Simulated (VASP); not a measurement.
Here is a VASP 6.6.1 calculation.

POSCAR

```
CuO
1.0
    2.0434515843     -2.0438029368      0.1590306598
    2.0434515843      2.0438029368      0.1590306598
   -0.3982465081      0.0000000000      5.1082667971
Cu O
2 2
Direct
    0.5000000000      0.0000000000      0.5000000000
    0.0000000000      0.5000000000      0.0000000000
    0.5000125081      0.4999874919      0.7500000000
    0.4999874919      0.5000125081      0.2500000000
```

File INCAR.step1:

```
SYSTEM = CuO
  PREC = Accurate
  ENCUT = 900
  ISMEAR = -1
  SIGMA = 0.05
  LREAL = .FALSE.
  LASPH = .TRUE.
  NELM = 120
  NBANDS = 33
  GGA = PE
  ALGO = Normal
  EDIFF = 1E-5
  LWAVE = .TRUE.
  LCHARG = .FALSE.
  GGA_COMPAT = .FALSE.
```

The input INCAR.step2:

```
SYSTEM = CuO
  PREC = Accurate
  ENCUT = 900
  EDIFF = 1E-6
  ISMEAR = -1
  SIGMA = 0.05
  LREAL = .FALSE.
  LASPH = .TRUE.
  NELM = 120
  ALGO = Normal
  ISIF = 2
  LWAVE = .FALSE.
  LCHARG = .FALSE.
  METAGGA = R2SCAN
  LMIXTAU = .TRUE.
  NBANDS = 33
  ISTART = 1
  GGA_COMPAT = .FALSE.
```

File KPOINTS:

```
regular mesh
0
G
  10 10 5
  0 0 0
```

Potentials or basis: VASP PAW PBE potentials, release 64 (Cu_sv_GW, O).

The run is started by

```sh
$ cat potpaw_PBE.64/Cu_sv_GW/POTCAR potpaw_PBE.64/O/POTCAR > POTCAR
$ cp INCAR.step1 INCAR
$ mpirun -np 1 vasp_std > vasp.out
$ cp INCAR.step2 INCAR
$ mpirun -np 1 vasp_std > vasp.out
```

(1) What does it give for the pressure?

(2) Predict the band gap on the k mesh.

Results:

(1) -0.2 GPa.

(2) zero (bands 25 and 26 overlap by 0.95 eV).

Caveat: the PAW data sets were made with another functional, which shifts forces and pressure a little; semilocal functionals often make such compounds metallic where correlation or magnetic order opens a gap, which also shifts bond lengths.

Time and hardware: the r2SCAN single point behind this (4 atoms in its input) took 12 min (wall time) on one MPI rank of Intel Xeon 6975P-C (Granite Rapids). The host was shared, so the time is rough.
